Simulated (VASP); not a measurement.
# Zr (Fd-3m) in VASP: further runs, part 2 of 2

VASP 6.6.1. Earlier steps stand in the parts before.

## (3) Electric field gradients, PBE (volume scaled by 1.04)

The input, INCAR:

```
ALGO = Normal ; EDIFF = 1E-8
ENCUT = 520 ; GGA = PE
ISIF = 2 ; ISMEAR = -1
LASPH = T ; LCHARG = F
LEFG = T ; LREAL = F
LWAVE = F ; NBANDS = 19
NELM = 80 ; PREC = Accurate
SIGMA = 0.05
```

The input, KPOINTS:

```
k-points
0
Gamma
  10 10 10
```

The input, POSCAR:

```
Zr
1.0
    0.0000000000      3.1799522930      3.1799522930
    3.1799522930      0.0000000000      3.1799522930
    3.1799522930      3.1799522930      0.0000000000
Zr
2
Direct
    0.0000000000      0.0000000000      0.0000000000
    0.2500000000      0.2500000000      0.2500000000
```

Potentials or basis: VASP PAW PBE potentials, release 64 (Zr_sv).

Launch:

```console
$ cat potpaw_PBE.64/Zr_sv/POTCAR > POTCAR
$ mpirun -np 1 vasp_std > vasp.out
```

OUTCAR:

```text
EDIFF = 1E-8
   ENCUT = 520
   GGA = PE
   ISIF = 2
   ISMEAR = -1
   LASPH = T
   LREAL = F
   NELM = 80
   PREC = Accurate

 ion  position               nearest neighbor table
   1  0.000  0.000  0.000-   2 2.75   2 2.75   2 2.75   2 2.75
   2  0.250  0.250  0.250-   1 2.75   1 2.75   1 2.75   1 2.75

  LATTYP: Found a face centered cubic cell.
 ALAT       =     6.3599045860

  Lattice vectors:

 A1 = (   0.0000000000,   3.1799522930,   3.1799522930)
 A2 = (   3.1799522930,   0.0000000000,   3.1799522930)
 A3 = (   3.1799522930,   3.1799522930,   0.0000000000)

Analysis of symmetry for initial positions (statically):
=====================================================================
 Subroutine PRICEL returns:
 Original cell was already a primitive cell.

 Routine SETGRP: Setting up the symmetry group for a
 face centered cubic supercell.

 Subroutine GETGRP returns: Found 48 space group operations
 (whereof 24 operations were pure point group operations)
 out of a pool of 48 trial point group operations.

The static configuration has the point symmetry T_d .
 The point group associated with its full space group is O_h .

Analysis of symmetry for dynamics (positions and initial velocities):
=====================================================================
 Subroutine PRICEL returns:
 Original cell was already a primitive cell.

 Routine SETGRP: Setting up the symmetry group for a
 face centered cubic supercell.

 Subroutine GETGRP returns: Found 48 space group operations
 (whereof 24 operations were pure point group operations)
 out of a pool of 48 trial point group operations.

The dynamic configuration has the point symmetry T_d .
 The point group associated with its full space group is O_h .

 Subroutine INISYM returns: Found 48 space group operations
 (whereof 24 operations are pure point group operations),
 and found     1 'primitive' translations

----------------------------------------------------------------------------------------

                                     Primitive cell

  volume of cell :      64.3120

  direct lattice vectors                    reciprocal lattice vectors
     0.000000000  3.179952293  3.179952293    -0.157235063  0.157235063  0.157235063
     3.179952293  0.000000000  3.179952293     0.157235063 -0.157235063  0.157235063
     3.179952293  3.179952293  0.000000000     0.157235063  0.157235063 -0.157235063

  length of vectors
     4.497131660  4.497131660  4.497131660     0.272339118  0.272339118  0.272339118

  position of ions in fractional coordinates (direct lattice)
     0.000000000  0.000000000  0.000000000
     0.250000000  0.250000000  0.250000000

  ion indices of the primitive-cell ions
   primitive index   ion index
                 1           1
                 2           2

----------------------------------------------------------------------------------------

 KPOINTS: k-points

Automatic generation of k-mesh.
 Grid dimensions read from file:
[... 71 lines left out ...]
   ISIF   =      2    stress and relaxation
   ISYM   =      2    0-nonsym 1-usesym 2-fastsym
   POTIM  = 0.5000    time-step for ionic-motion
   TEBEG  =    0.0;   TEEND  =   0.0 temperature during run
   PSTRESS=    0.0 pullay stress
   NELECT =      24.0000    total number of electrons
   NUPDOWN=      -1.0000    fix difference up-down
   EMIN   =  10.00;   EMAX   =-10.00  energy-range for DOS
   EFERMI =   0.00;   METHOD = LEGACY
   ISMEAR =    -1;   SIGMA  =   0.05  broadening in eV -4-tet -1-fermi 0-gaus
   EFERMI_NEDOS =   21; number of points for ismear=-14 and -15
   IALGO  =     38    algorithm
   IMIX   =      4    mixing-type and parameters
     AMIX     =   0.40;   BMIX     =  1.00
     AMIX_MAG =   1.60;   BMIX_MAG =  1.00
  volume/ion in A,a.u.               =      32.16       217.00
  Fermi-wavevector in a.u.,A,eV,Ry     =   1.178640  2.227307 18.901120  1.389193
  Thomas-Fermi vector in A             =   2.314966
   LORBIT       =      0    0 simple, 1 ext, 2 COOP (PROOUT), +10 PAW based schemes
   GGA     = PE    functional components
   LHFCALC =     F    Hartree Fock is set to
   AEXX    =    0.0000 exact exchange contribution
   IVDW    =     0    specifies the selected vdW correction
   LEPSILON=     F    determine dielectric tensor
   LRPA    =     F    only Hartree local field effects (RPA)
 non-spin polarized calculation
  energy-cutoff  :      520.00
  volume of cell :       64.31
 maximum number of plane-waves:      1759
 NGX is ok and might be reduce to    36
   NGX = 17   NGY = 17   NGZ = 17

 number of electron      24.0000000 magnetization

 Free energy of the ion-electron system (eV)
  ---------------------------------------------------
  ext. energy  EPLUGINS =         0.00000000
  ---------------------------------------------------
  free energy    TOTEN  =       -12.24212097 eV

  energy without entropy =      -12.19751383  energy(sigma->0) =      -12.21981740

 E-fermi :   5.2654     XC(G=0):  -9.3714

 val. band max:        5.2630003090   @ k =   0.2000   0.1000   0.0000
 cond. band min:       5.2661117668   @ k =   0.4000   0.3000   0.1000
 fundamental gap:      0.0031114578
 Fermi energy:         5.2653707341

 k-point     1 :       0.0000    0.0000    0.0000
  band No.  band energies     occupation
      1     -43.6492      2.00000
      2     -43.1540      2.00000
      3     -21.9652      2.00000
      4     -21.9652      2.00000
      5     -21.9652      2.00000
      6     -21.0730      2.00000
[... 505 lines left out ...]
      6     -21.3197      2.00000
[... 11 lines left out ...]
     18       8.6203      0.00000
     19      10.5120      0.00000

 [... further k-points ...]

------------------------ aborting loop because EDIFF is reached ----------------------------------------

  FORCE on cell =-STRESS in cart. coord.  units (eV):
  Direction    XX          YY          ZZ          XY          YZ          ZX
  --------------------------------------------------------------------------------------
  -------------------------------------------------------------------------------------
  Total       -0.5332614     -0.5332614     -0.5332614     -0.0000000     -0.0000000     -0.0000000
  in kB      -13.2849198    -13.2849198    -13.2849198     -0.0000000     -0.0000000     -0.0000000
  external PRESSURE =     -13.2849198 kB  Pullay stress =       0.0000000 kB

 VOLUME and BASIS-vectors are now :
 -----------------------------------------------------------------------------
  energy-cutoff  :      520.00
  volume of cell :       64.31
      direct lattice vectors                 reciprocal lattice vectors
     0.000000000  3.179952293  3.179952293    -0.157235063  0.157235063  0.157235063
     3.179952293  0.000000000  3.179952293     0.157235063 -0.157235063  0.157235063
     3.179952293  3.179952293  0.000000000     0.157235063  0.157235063 -0.157235063

 POSITION                                       TOTAL-FORCE (eV/Angst)
 -----------------------------------------------------------------------------------
      0.00000      0.00000      0.00000        -0.000000     -0.000000     -0.000000
      1.58998      1.58998      1.58998         0.000000      0.000000      0.000000
 -----------------------------------------------------------------------------------
    total drift:                                0.000000      0.000000      0.000000

  FREE ENERGIE OF THE ION-ELECTRON SYSTEM (eV)
  ---------------------------------------------------
  free  energy   TOTEN  =       -12.2421209664 eV

  energy  without entropy=      -12.1975138277  energy(sigma->0) =      -12.21981740

 Electric field gradients (V/A^2)
---------------------------------------------------------------------
 ion       V_xx      V_yy      V_zz      V_xy      V_xz      V_yz
---------------------------------------------------------------------
   1      -0.000     0.000    -0.000     0.000     0.000     0.000
   2      -0.000     0.000    -0.000     0.000     0.000     0.000
---------------------------------------------------------------------

 Electric field gradients after diagonalization (V/A^2)
 (convention: |V_zz| > |V_xx| > |V_yy|)
----------------------------------------------------------------------
 ion       V_xx      V_yy      V_zz     asymmetry (V_yy - V_xx)/ V_zz
----------------------------------------------------------------------
   1      -0.000    -0.000     0.000       0.000
   2      -0.000    -0.000     0.000       0.000
----------------------------------------------------------------------

           NMR quadrupolar parameters

 Cq : quadrupolar parameter    Cq=e*Q*V_zz/h
 eta: asymmetry parameters     (V_yy - V_xx)/ V_zz
 Q  : nuclear electric quadrupole moment in mb (millibarn)
----------------------------------------------------------------------
 ion       Cq(MHz)       eta       Q (mb)
----------------------------------------------------------------------
   1       0.000       0.000       1.000
   2       0.000       0.000       1.000
----------------------------------------------------------------------
```

It took 69 s on 1 thread of Intel Xeon 6975P-C, shared host; peak memory 0.22 GiB.

Results:

```yaml
Free_energy: -12.2421 eV
Pressure: -1.3 GPa
Band_gap_on_the_k_mesh: zero (band 12 reaches 5.32 eV, above the bottom of band 13 at 5.14 eV)
```

Caveat: without QUAD_EFG the Cq values of the log hold for a quadrupole moment of 1 mb, not for the nuclei.
